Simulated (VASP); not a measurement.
# RbCo3Ag (Pm-3m) in VASP: further runs, part 3 of 3

VASP 6.6.1. The steps go on from the part before.

**5. Single point, PBE, collinear spin, ferromagnetic start**

This run uses another cell than the first one, of 15.68 Å³/atom.

Input file INCAR:

```
SYSTEM = RbCo3Ag
PREC = Accurate ; ENCUT = 600
EDIFF = 1E-6 ; ISMEAR = 0
SIGMA = 0.1 ; LREAL = .FALSE.
LASPH = .TRUE. ; NELM = 200
ALGO = Normal ; ISIF = 2
LWAVE = .FALSE. ; LCHARG = .TRUE.
ISPIN = 2 ; MAGMOM = 0 3 3 3 0
LORBIT = 11 ; LMAXMIX = 4
GGA = PE ; LELF = .TRUE.
LVHAR = .TRUE. ; NBANDS = 36
GGA_COMPAT = .FALSE.
```

Input file KPOINTS:

```
regular mesh
0
G
  4 4 4
  0 0 0
```

Input file POSCAR:

```
RbCo3Ag
1.0
    4.2799835900      0.0000000000      0.0000000000
    0.0000000000      4.2799835900      0.0000000000
    0.0000000000      0.0000000000      4.2799835900
Rb Co Ag
1 3 1
Direct
    0.0000000000      0.0000000000      0.0000000000
    0.5000000000      0.0000000000      0.5000000000
    0.5000000000      0.5000000000      0.0000000000
    0.0000000000      0.5000000000      0.5000000000
    0.5000000000      0.5000000000      0.5000000000
```

Potentials or basis: VASP PAW PBE potentials, release 64 (Rb_sv, Co, Ag).

Launch:

```
$ cat potpaw_PBE.64/Rb_sv/POTCAR potpaw_PBE.64/Co/POTCAR potpaw_PBE.64/Ag/POTCAR > POTCAR
$ mpirun -np 1 vasp_std > vasp.out
```

OUTCAR:

```text
SYSTEM = RbCo3Ag
   PREC = Accurate
   ENCUT = 600
   EDIFF = 1E-6
   ISMEAR = 0
   LREAL = .FALSE.
   LASPH = .TRUE.
   NELM = 200
   ISIF = 2
   ISPIN = 2
   LORBIT = 11
   GGA = PE

 ion  position               nearest neighbor table
   1  0.000  0.000  0.000-   2 3.03   3 3.03   4 3.03   2 3.03   4 3.03   3 3.03   4 3.03   4 3.03
                             2 3.03   3 3.03   2 3.03   3 3.03   5 3.71   5 3.71   5 3.71   5 3.71
   2  0.500  0.000  0.500-   5 2.14   5 2.14   4 3.03   1 3.03   1 3.03   3 3.03   3 3.03   4 3.03
                             3 3.03   3 3.03   1 3.03   4 3.03   1 3.03   4 3.03
   3  0.500  0.500  0.000-   5 2.14   5 2.14   4 3.03   1 3.03   2 3.03   4 3.03   2 3.03   1 3.03
                             2 3.03   2 3.03   1 3.03   4 3.03   4 3.03   1 3.03
   4  0.000  0.500  0.500-   5 2.14   5 2.14   3 3.03   1 3.03   1 3.03   3 3.03   1 3.03   2 3.03
                             1 3.03   2 3.03   3 3.03   2 3.03   3 3.03   2 3.03
   5  0.500  0.500  0.500-   2 2.14   3 2.14   4 2.14   3 2.14   2 2.14   4 2.14   1 3.71   1 3.71
                             1 3.71   1 3.71   1 3.71   1 3.71   1 3.71   1 3.71

  LATTYP: Found a simple cubic cell.
 ALAT       =     4.2799835900

  Lattice vectors:

 A1 = (   4.2799835900,   0.0000000000,   0.0000000000)
 A2 = (   0.0000000000,   4.2799835900,   0.0000000000)
 A3 = (   0.0000000000,   0.0000000000,   4.2799835900)

Analysis of symmetry for initial positions (statically):
=====================================================================
 Subroutine PRICEL returns:
 Original cell was already a primitive cell.

 Routine SETGRP: Setting up the symmetry group for a
 simple cubic supercell.

 Subroutine GETGRP returns: Found 48 space group operations
 (whereof 48 operations were pure point group operations)
 out of a pool of 48 trial point group operations.

The static configuration has the point symmetry O_h .

Analysis of symmetry for dynamics (positions and initial velocities):
=====================================================================
 Subroutine PRICEL returns:
 Original cell was already a primitive cell.

 Routine SETGRP: Setting up the symmetry group for a
 simple cubic supercell.

[... 170 lines left out ...]
      2      -3.4661      1.00000
      3      -3.4661      1.00000
      4      -3.4661      1.00000
      5      -1.3472      1.00000
      6      -1.3472      1.00000
[... 369 lines left out ...]
     34      16.9181      0.00000
     35      18.9812      0.00000
 Fermi energy:         7.2380859053

 spin component 2

 k-point     1 :       0.0000    0.0000    0.0000
  band No.  band energies     occupation
      1     -19.2121      1.00000
      2      -3.5114      1.00000
      3      -3.5114      1.00000
      4      -3.5114      1.00000
      5      -1.0842      1.00000
      6      -1.0842      1.00000
[... 369 lines left out ...]
     34      16.8841      0.00000
     35      19.0865      0.00000
 [bands above 35 left out]

------------------------ aborting loop because EDIFF is reached ----------------------------------------

  FORCE on cell =-STRESS in cart. coord.  units (eV):
  Direction    XX          YY          ZZ          XY          YZ          ZX
  --------------------------------------------------------------------------------------
  -------------------------------------------------------------------------------------
  Total       22.0189142     22.0189142     22.0189142      0.0000000      0.0000000     -0.0000000
  in kB      449.9664874    449.9664874    449.9664874      0.0000000      0.0000000     -0.0000000
  external PRESSURE =     449.9664874 kB  Pullay stress =       0.0000000 kB

 VOLUME and BASIS-vectors are now :
 -----------------------------------------------------------------------------
  energy-cutoff  :      600.00
  volume of cell :       78.40
      direct lattice vectors                 reciprocal lattice vectors
     4.279983590  0.000000000  0.000000000     0.233645756  0.000000000  0.000000000
     0.000000000  4.279983590  0.000000000     0.000000000  0.233645756  0.000000000
     0.000000000  0.000000000  4.279983590     0.000000000  0.000000000  0.233645756

 POSITION                                       TOTAL-FORCE (eV/Angst)
 -----------------------------------------------------------------------------------
      0.00000      0.00000      0.00000         0.000000      0.000000      0.000000
      2.13999      0.00000      2.13999         0.000000      0.000000      0.000000
      2.13999      2.13999      0.00000         0.000000      0.000000      0.000000
      0.00000      2.13999      2.13999         0.000000      0.000000      0.000000
      2.13999      2.13999      2.13999         0.000000      0.000000      0.000000
 -----------------------------------------------------------------------------------
    total drift:                                0.000000      0.000000      0.000000

  FREE ENERGIE OF THE ION-ELECTRON SYSTEM (eV)
  ---------------------------------------------------
  free  energy   TOTEN  =       -13.3426465252 eV

  energy  without entropy=      -13.3109875010  energy(sigma->0) =      -13.32681701

 total charge

# of ion       s       p       d       tot
------------------------------------------
    1        1.983   5.287   0.134   7.404
    2        0.483   0.346   7.459   8.288
    3        0.483   0.346   7.459   8.288
    4        0.483   0.346   7.459   8.288
    5        0.827   0.833   9.148  10.808
--------------------------------------------------
tot          4.259   7.158  31.658  43.076

 magnetization (x)

# of ion       s       p       d       tot
------------------------------------------
    1       -0.001  -0.012  -0.023  -0.036
    2        0.004  -0.017   1.514   1.501
    3        0.004  -0.017   1.514   1.501
    4        0.004  -0.017   1.514   1.501
    5       -0.018  -0.085   0.256   0.153
--------------------------------------------------
tot         -0.009  -0.147   4.774   4.619
```

stdout:

```text
POSCAR found type information on POSCAR RbCoAg
 POSCAR found :  3 types and       5 ions
 scaLAPACK will be used
 LDA part: xc-table for (Slater+PW92), standard interpolation
 POSCAR, INCAR and KPOINTS ok, starting setup
 FFT: planning ... GRIDC
 FFT: planning ... GRID_SOFT
 FFT: planning ... GRID
 WAVECAR not read
 entering main loop
```

Wall time 76 s (1 thread of Intel Xeon Platinum 8259CL at 2.50GHz (Skylake/Cascade Lake), shared host); peak memory 0.26 GiB.

What came out:

```
Free energy                                           : -13.3426 eV
Pressure                                              : 45.0 GPa
Net moment                                            : 4.52 μB per cell
Site moments                                          : Rb -0.04; Co +1.50; Ag +0.15 μB
Valence electrons inside the program's atomic spheres : Rb 7.40; Co 8.29; Ag 10.81
```

Levels at points of the mesh, in eV from the Fermi level:
Spin up:
| k point | band 23 | band 24 | band 25 | band 26 | band 27 | band 28 | band 29 | band 30 |
| --- | --- | --- | --- | --- | --- | --- | --- | --- |
| (0.00, 0.00, 0.00) | -1.23 | -0.43 | -0.43 | 1.48 | 1.48 | 1.48 | 3.73 | 3.73 |
| (0.50, 0.00, 0.00) | -1.34 | -1.18 | -1.18 | -0.44 | 1.86 | 1.86 | 3.23 | 6.33 |
| (0.50, 0.50, 0.00) | -1.46 | -1.38 | -1.08 | -0.01 | -0.01 | 0.81 | 4.48 | 4.48 |
| (0.50, 0.50, 0.50) | -1.40 | -1.15 | -1.15 | 0.38 | 0.38 | 0.38 | 3.25 | 3.25 |
Spin down:
```tsv
k point	band 18	band 19	band 20	band 21	band 22	band 23	band 24	band 25	band 26	band 27
(0.00, 0.00, 0.00)	0.10	0.10	0.29	0.29	0.29	0.77	0.95	0.95	1.47	1.47
(0.50, 0.00, 0.00)	-0.33	-0.33	-0.02	0.05	0.06	0.13	0.13	0.29	0.91	2.25
(0.50, 0.50, 0.00)	-0.50	-0.50	-0.47	-0.41	-0.18	0.04	0.04	0.08	0.82	1.13
(0.50, 0.50, 0.50)	-0.83	-0.83	-0.83	-0.27	-0.27	0.49	0.49	0.49	1.50	1.50
```

Caveat: the k points lie up to 0.37 Å⁻¹ apart.

**6. Overview**

| task | cell | k mesh | cutoff (eV) | gap on the mesh (eV) | pressure (GPa) | moment (μB) |
| --- | --- | --- | --- | --- | --- | --- |
| single point | a = 4.965 Å, 5 atoms | 4 × 4 × 4 | 520 | none | 0.2 | 6.80 |
| relaxation of cell and atoms | relaxed from a = 4.280 Å, 5 atoms | 4 × 4 × 4 | 600 | none | 0.0 | 6.81 |
| single point | a = 4.962 Å, 5 atoms | 8 × 8 × 8 | 520 | none | -0.1 | 6.38 |
| single point | a = 4.280 Å, 5 atoms | 4 × 4 × 4 | 600 | none | 45.0 | 4.52 |

Alike in all rows: level PBE; potentials or basis VASP PAW PBE potentials, release 64 (Rb_sv, Co, Ag); spin collinear, ferromagnetic start; smearing gaussian 0.1 eV.

Caveats: some runs use coarse meshes; the volume moved by over 15 % at a fixed basis, so the end points are rough (at least some runs).

Total energies depend on the potentials used, so only differences within one code and one set of settings carry meaning.
